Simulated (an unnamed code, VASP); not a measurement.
# GaP in VASP and in the unnamed code

```
Ga P
1.0
     0.01703    2.72525    2.72525
     2.72525    0.01703    2.72525
     2.74228    2.74228    0.00000
Ga P
1 1
Direct
  0.00000 0.00000 0.00000
  0.75000 0.75000 0.75000
```

Change from the starting cell: strain +0.0125 x Voigt [0, 0, 0, 0, 0, 1], atoms carried along.

Alike in both runs: task single point; functional PBE; k mesh 8 × 8 × 8; occupations gaussian, width 0.05 eV; no spin polarisation.

|  | VASP | unnamed code |
| --- | --- | --- |
| version | VASP 6.6.1 | unnamed code |
| potentials or method | VASP PAW PBE potentials, release 64 (Ga_d, P), cutoff 520 eV | scalar-relativistic, plane waves, PAW |
| valence electrons in the cell | 18 | 18 |

|  | VASP | unnamed code | unnamed code less VASP |
| --- | --- | --- | --- |
| gap on the k mesh at the Fermi level (eV) | 1.60 | 1.60 | +0.002 |
| least direct gap on the mesh (eV) | 1.80 | 1.80 | +0.002 |
| pressure (GPa) | 2.5 | 2.5 | +0.03 |
| traceless stress, the component that is largest in VASP (GPa) | -1.14 | -1.14 | -0.007 |
| rms of the force components (eV/Å) | 0.056 | 0.057 | +0.0009 |

Atom by atom the forces differ by 0.001 eV/Å (rms over components). With one functional, cell and mesh, what is left measures potentials, basis and numerics.

Time and hardware:

|  | VASP | unnamed code |
| --- | --- | --- |
| wall time | not given | 13 s |
| run on | 1 core | 1 thread |
| processor | AMD EPYC 7R13 (Zen 3) | Intel Xeon at 2.5 GHz (Skylake/Cascade Lake) |
| launch command | `mpirun -np 1 vasp_std > vasp.out` | `dft run input.yaml --threads 1 --pin off --max-ram 2560MiB --backend cpu --events-out ev --progress --plain --runs-dir out` |

Each run was timed once on a shared host, so it is rough. A time includes anything else that the run computed. The unnamed code was a development build. These times show the scale of the cost.
